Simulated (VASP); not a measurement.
# W16F (a cell with a defect) in VASP: further runs

Runs on W16F (a cell with a defect). Level: LDA. Tasks: single point, relaxation of the atoms.

All numbers are computed with VASP 6.6.1; they aren't measurements. Logs are shortened: lines on timing, memory, paths and dates and some standing lists are left out, and cuts for length are marked.

**1. The cell of the first run**

The cell holds a defect, 17 atoms: a = 6.320 Å, b = 6.320 Å, c = 6.320 Å, α = 90.00°, β = 90.00°, γ = 90.00°.

**2. Single point, LDA**

INCAR reads:

```
SYSTEM = W16F
PREC = Accurate
ENCUT = 520
EDIFF = 1E-6
ISMEAR = 0
SIGMA = 0.05
LREAL = Auto
LASPH = .True.
NELM = 80
ALGO = Normal
ISIF = 2
LWAVE = .False.
LCHARG = .True.
GGA = CA
LELF = .True.
LVHAR = .True.
NBANDS = 130
```

KPOINTS reads:

```
regular mesh
0
Gamma
  3 3 3
  0 0 0
```

POSCAR reads:

```
W16F
1.0
    6.3200000000      0.0000000000      0.0000000000
    0.0000000000      6.3200000000      0.0000000000
    0.0000000000      0.0000000000      6.3200000000
W F
16 1
Direct
   -0.0294529047     -0.0212984617     -0.0009426097
    0.5296712625     -0.0213349840     -0.0009330204
   -0.0009380201      0.5024902323     -0.0009598270
   -0.0011940379     -0.0026046075      0.4990529765
    0.2500924923      0.2699246541      0.2785286702
    0.5011300744      0.5024842060     -0.0009584202
    0.5013851842     -0.0026077465      0.4990571685
    0.7500933800      0.2512928417      0.2503226113
   -0.0047710251      0.5036846908      0.4990206782
    0.2501009115      0.7461867941      0.2500786768
    0.2500864117      0.2700743730      0.7194372111
    0.5049589224      0.5036764508      0.4990237555
    0.7500987879      0.7449883243      0.2539160245
    0.7500908897      0.2512949021      0.7477474203
    0.2500969751      0.7461825026      0.7479987437
    0.7500954081      0.7450008215      0.7441618591
    0.2501203879      0.1243246064     -0.0010531183
```

Potentials or basis: VASP PAW LDA potentials, release 64 (W_sv, F).

On the command line:

```console
> cat potpaw_LDA.64/W_sv/POTCAR potpaw_LDA.64/F/POTCAR > POTCAR
> mpirun -np 1 vasp_std > vasp.out
```

OUTCAR:

```text
SYSTEM = W16F
   PREC = Accurate
   ENCUT = 520
   EDIFF = 1E-6
   ISMEAR = 0
   LREAL = Auto
   LASPH = .True.
   NELM = 80
   ISIF = 2
   GGA = CA

 ion  position               nearest neighbor table
   1  0.971  0.979  0.999-  17 1.99  13 2.59  16 2.59   8 2.73  14 2.73   2 2.79  10 2.79  15 2.79
                             3 3.02   5 3.10  11 3.10   4 3.17   4 3.17   3 3.32
   2  0.530  0.979  0.999-  17 1.99  13 2.59  16 2.59   8 2.73  14 2.73   1 2.79  10 2.79  15 2.79
                             6 3.01   5 3.10  11 3.10   7 3.17   7 3.17   6 3.32
   3  0.999  0.502  0.999-  15 2.72  10 2.72  13 2.72  16 2.72   8 2.74  14 2.74  11 2.79   5 2.79
                             1 3.02   6 3.15   9 3.16   9 3.16   6 3.17   1 3.32
   4  0.999  0.997  0.499-  16 2.72  13 2.72   5 2.73  11 2.73  14 2.74   8 2.74  15 2.74  10 2.74
                             9 3.12   7 3.14   1 3.17   1 3.17   7 3.18   9 3.20
   5  0.250  0.270  0.279-  17 1.99  12 2.59   9 2.59   4 2.73   7 2.73  11 2.79   6 2.79   3 2.79
                            10 3.02   1 3.10   2 3.10   8 3.17   8 3.17  10 3.31
   6  0.501  0.502  0.999-  10 2.72  15 2.72  13 2.72  16 2.72   8 2.74  14 2.74  11 2.79   5 2.79
                             2 3.01   3 3.15  12 3.16  12 3.16   3 3.17   2 3.32
   7  0.501  0.997  0.499-  16 2.72  13 2.72   5 2.73  11 2.73  14 2.74   8 2.74  15 2.74  10 2.74
                            12 3.12   4 3.14   2 3.17   2 3.17   4 3.18  12 3.20
   8  0.750  0.251  0.250-  12 2.72   9 2.72   1 2.73   2 2.73   4 2.74   7 2.74   6 2.74   3 2.74
                            13 3.12  14 3.14   5 3.17   5 3.17  14 3.18  13 3.20
   9  0.995  0.504  0.499-  11 2.59   5 2.59  13 2.67  16 2.67   8 2.72  14 2.72  10 2.72  15 2.72
                            12 3.10   4 3.12   3 3.16   3 3.16   4 3.20  12 3.22
  10  0.250  0.746  0.250-   6 2.72   3 2.72  12 2.72   9 2.72   7 2.74   4 2.74   2 2.79   1 2.79
                             5 3.02  15 3.15  13 3.16  13 3.16  15 3.17   5 3.31
  11  0.250  0.270  0.719-  17 1.99   9 2.59  12 2.59   4 2.73   7 2.73   5 2.79   3 2.79   6 2.79
                            15 3.01   1 3.10   2 3.10  14 3.17  14 3.17  15 3.32
  12  0.505  0.504  0.499-  11 2.59   5 2.59  13 2.67  16 2.67   8 2.72  14 2.72  10 2.72  15 2.72
                             9 3.10   7 3.12   6 3.16   6 3.16   7 3.20   9 3.22
  13  0.750  0.745  0.254-   2 2.59   1 2.59   9 2.67  12 2.67   4 2.72   7 2.72   3 2.72   6 2.72
                            16 3.10   8 3.12  10 3.16  10 3.16   8 3.20  16 3.22
  14  0.750  0.251  0.748-  12 2.72   9 2.72   1 2.73   2 2.73   7 2.74   4 2.74   6 2.74   3 2.74
                            16 3.12   8 3.14  11 3.17  11 3.17   8 3.18  16 3.20
  15  0.250  0.746  0.748-   3 2.72   6 2.72  12 2.72   9 2.72   7 2.74   4 2.74   1 2.79   2 2.79
                            11 3.01  10 3.15  16 3.16  16 3.16  10 3.17  11 3.32
  16  0.750  0.745  0.744-   2 2.59   1 2.59   9 2.67  12 2.67   7 2.72   4 2.72   3 2.72   6 2.72
                            13 3.10  14 3.12  15 3.16  15 3.16  14 3.20  13 3.22
  17  0.250  0.124  0.999-   5 1.99   2 1.99   1 1.99  11 1.99

  LATTYP: Found a simple cubic cell.
 ALAT       =     6.3200000000

  Lattice vectors:

 A1 = (   6.3200000000,   0.0000000000,   0.0000000000)
 A2 = (   0.0000000000,   6.3200000000,   0.0000000000)
 A3 = (   0.0000000000,   0.0000000000,   6.3200000000)

Analysis of symmetry for initial positions (statically):
=====================================================================
 Subroutine PRICEL returns:
 Original cell was already a primitive cell.

 Routine SETGRP: Setting up the symmetry group for a
 simple cubic supercell.

 Subroutine GETGRP returns: Found  1 space group operations
 (whereof  1 operations were pure point group operations)
 out of a pool of 48 trial point group operations.

The static configuration has the point symmetry C_1 .

Analysis of symmetry for dynamics (positions and initial velocities):
=====================================================================
 Subroutine PRICEL returns:
 Original cell was already a primitive cell.

 Routine SETGRP: Setting up the symmetry group for a
 simple cubic supercell.

 Subroutine GETGRP returns: Found  1 space group operations
 (whereof  1 operations were pure point group operations)
 out of a pool of 48 trial point group operations.

The dynamic configuration has the point symmetry C_1 .

 Subroutine INISYM returns: Found  1 space group operations
 (whereof  1 operations are pure point group operations),
 and found     1 'primitive' translations

----------------------------------------------------------------------------------------

                                     Primitive cell

  volume of cell :     252.4360

  direct lattice vectors                    reciprocal lattice vectors
     6.320000000  0.000000000  0.000000000     0.158227848  0.000000000  0.000000000
     0.000000000  6.320000000  0.000000000     0.000000000  0.158227848  0.000000000
     0.000000000  0.000000000  6.320000000     0.000000000  0.000000000  0.158227848

  length of vectors
[... 61 lines left out ...]

 Subroutine IBZKPT returns following result:
 ===========================================

 Found     14 irreducible k-points:

 Following reciprocal coordinates:
            Coordinates               Weight
  0.000000  0.000000  0.000000      1.000000
  0.333333  0.000000  0.000000      2.000000
  0.000000  0.333333  0.000000      2.000000
  0.000000  0.000000  0.333333      2.000000
  0.333333  0.333333  0.000000      2.000000
  0.000000  0.333333  0.333333      2.000000
  0.333333  0.000000  0.333333      2.000000
 -0.333333  0.333333  0.000000      2.000000
 -0.333333  0.000000  0.333333      2.000000
  0.000000 -0.333333  0.333333      2.000000
  0.333333  0.333333  0.333333      2.000000
 -0.333333  0.333333  0.333333      2.000000
 -0.333333 -0.333333  0.333333      2.000000
  0.333333 -0.333333  0.333333      2.000000
   k-points           NKPTS =     14   k-points in BZ     NKDIM =     14   number of bands    NBANDS=    130
   number of dos      NEDOS =    301   number of ions     NIONS =     17
   total plane-waves  NPLWV = 110592
   dimension x,y,z NGX =    48 NGY =   48 NGZ =   48
   dimension x,y,z NGXF=    96 NGYF=   96 NGZF=   96
   ions per type =              16   1
   NGX,Y,Z   is equivalent  to a cutoff of  12.63, 12.63, 12.63 a.u.
   NGXF,Y,Z  is equivalent  to a cutoff of  25.25, 25.25, 25.25 a.u.
 SYSTEM =  W16F
   PREC   = accura    normal or accurate (medium, high low for compatibility)
   ISTART =      0    job   : 0-new  1-cont  2-samecut
   ICHARG =      2    charge: 1-file 2-atom 10-const
   ISPIN  =      1    spin polarized calculation?
   LNONCOLLINEAR =      F non collinear calculations
   LSORBIT =      F    spin-orbit coupling
   LASPH  =      T    aspherical Exc in radial PAW
   ENCUT  =  520.0 eV  38.22 Ry    6.18 a.u.  11.75 11.75 11.75*2*pi/ulx,y,z
   NELM   =     80;   NELMIN=  2; NELMDL= -5     # of ELM steps
   EDIFF  = 0.1E-05   stopping-criterion for ELM
   LREAL  =      T    real-space projection
   EDIFFG = 0.1E-04   stopping-criterion for IOM
   NSW    =      0    number of steps for IOM
[... 5 lines left out ...]
   TEBEG  =    0.0;   TEEND  =   0.0 temperature during run
   PSTRESS=    0.0 pullay stress
   NELECT =     231.0000    total number of electrons
   NUPDOWN=      -1.0000    fix difference up-down
   EMIN   =  10.00;   EMAX   =-10.00  energy-range for DOS
   EFERMI =   0.00;   METHOD = LEGACY
   ISMEAR =     0;   SIGMA  =   0.05  broadening in eV -4-tet -1-fermi 0-gaus
   EFERMI_NEDOS =   21; number of points for ismear=-14 and -15
   IALGO  =     38    algorithm
   IMIX   =      4    mixing-type and parameters
     AMIX     =   0.40;   BMIX     =  1.00
     AMIX_MAG =   1.60;   BMIX_MAG =  1.00
  volume/ion in A,a.u.               =      14.85       100.21
  Fermi-wavevector in a.u.,A,eV,Ry     =   1.589382  3.003497 34.370175  2.526137
  Thomas-Fermi vector in A             =   2.688240
   LORBIT       =      0    0 simple, 1 ext, 2 COOP (PROOUT), +10 PAW based schemes
   GGA     = CA    functional components
   LHFCALC =     F    Hartree Fock is set to
   AEXX    =    0.0000 exact exchange contribution
   IVDW    =     0    specifies the selected vdW correction
   LEPSILON=     F    determine dielectric tensor
   LRPA    =     F    only Hartree local field effects (RPA)
 non-spin polarized calculation
 Gauss-broadening in eV      SIGMA  =   0.05
  energy-cutoff  :      520.00
  volume of cell :      252.44
 maximum number of plane-waves:      6859
   NGX = 23   NGY = 23   NGZ = 23

 number of electron     230.9999990 magnetization

 Free energy of the ion-electron system (eV)
  ---------------------------------------------------
  ext. energy  EPLUGINS =         0.00000000
  ---------------------------------------------------
  free energy    TOTEN  =      -225.45732424 eV

  energy without entropy =     -225.44652984  energy(sigma->0) =     -225.45192704

 E-fermi :  11.7119     XC(G=0): -13.9701

 val. band max:       11.6610964962   @ k =   0.0000  -0.3333   0.3333
 cond. band min:      11.7362881839   @ k =   0.0000  -0.3333   0.3333
 fundamental gap:      0.0751916877
 Fermi energy:        11.7119001754

 k-point     1 :       0.0000    0.0000    0.0000
  band No.  band energies     occupation
      1     -62.0825      2.00000
      2     -62.0487      2.00000
      3     -62.0149      2.00000
      4     -62.0146      2.00000
      5     -61.8958      2.00000
      6     -61.8482      2.00000
[... 1809 lines left out ...]
    126      13.5286      0.00000
    127      13.5961      0.00000
 [bands above 127 left out]

------------------------ aborting loop because EDIFF is reached ----------------------------------------

  FORCE on cell =-STRESS in cart. coord.  units (eV):
  Direction    XX          YY          ZZ          XY          YZ          ZX
  --------------------------------------------------------------------------------------
  -------------------------------------------------------------------------------------
  Total       10.8340101     14.9951205     10.8262882     -0.0044684     -0.0150673     -0.0002669
  in kB       68.7620135     95.1720248     68.7130036     -0.0283604     -0.0956302     -0.0016940
  external PRESSURE =      77.5490140 kB  Pullay stress =       0.0000000 kB

 VOLUME and BASIS-vectors are now :
 -----------------------------------------------------------------------------
  energy-cutoff  :      520.00
  volume of cell :      252.44
      direct lattice vectors                 reciprocal lattice vectors
     6.320000000  0.000000000  0.000000000     0.158227848  0.000000000  0.000000000
     0.000000000  6.320000000  0.000000000     0.000000000  0.158227848  0.000000000
     0.000000000  0.000000000  6.320000000     0.000000000  0.000000000  0.158227848

 POSITION                                       TOTAL-FORCE (eV/Angst)
 -----------------------------------------------------------------------------------
      6.13386      6.18539      6.31404        -0.100424     -0.055239     -0.000874
      3.34752      6.18516      6.31410         0.099503     -0.053654     -0.001841
      6.31407      3.17574      6.31393         0.000340     -0.020446     -0.000613
      6.31245      6.30354      3.15401         0.004127     -0.005446     -0.001557
      1.58058      1.70592      1.76030        -0.000172      0.055608      0.104349
      3.16714      3.17570      6.31394        -0.000284     -0.019809      0.000036
[... 9 lines left out ...]
      4.74060      4.70841      4.70310         0.001174      0.003675     -0.010598
      1.58076      0.78573      6.31334        -0.000390      0.004535      0.005273
 -----------------------------------------------------------------------------------
    total drift:                               -0.000715      0.002965      0.002794

  FREE ENERGIE OF THE ION-ELECTRON SYSTEM (eV)
  ---------------------------------------------------
  free  energy   TOTEN  =      -225.4573242416 eV

  energy  without entropy=     -225.4465298369  energy(sigma->0) =     -225.45192704
```

Wall time 22 min (1 thread of AMD EPYC 7R13 (Zen 3), shared host); peak memory 0.41 GiB.

What came out:

| Item | Value |
| --- | --- |
| Free energy | -225.4573 eV |
| Pressure | 7.8 GPa |
| Largest force | 0.118 eV/Å |
| Band gap on the k mesh | zero (an odd number of electrons rules out a gap without spin polarisation) |

Forces on the atoms (eV/Å):
```
W   -0.100 -0.055 -0.001
W    0.100 -0.054 -0.002
W    0.000 -0.020 -0.001
W    0.004 -0.005 -0.002
W    0.000  0.056  0.104
W    0.000 -0.020  0.000
W   -0.005 -0.005 -0.001
W    0.000  0.004 -0.004
W   -0.011 -0.004  0.000
W   -0.001  0.019 -0.002
W    0.000  0.049 -0.101
W    0.011 -0.004 -0.001
W    0.001  0.004  0.008
W    0.001  0.007  0.006
W    0.000  0.021  0.001
W    0.001  0.004 -0.011
F    0.000  0.005  0.005
```

Levels at points of the mesh, in eV from the Fermi level:
```
           k point  band 112  band 113  band 114  band 115  band 116  band 117  band 118  band 119
(0.00, 0.00, 0.00)     -0.55     -0.51      0.03      0.09      0.09      0.55      0.71      0.83
```

Caveat: spin-orbit coupling is left out, which moves the levels of the heavy elements.

[end of part 1 of 3]

The gap in the log of VASP goes by the Fermi energy; the results here count the filled bands.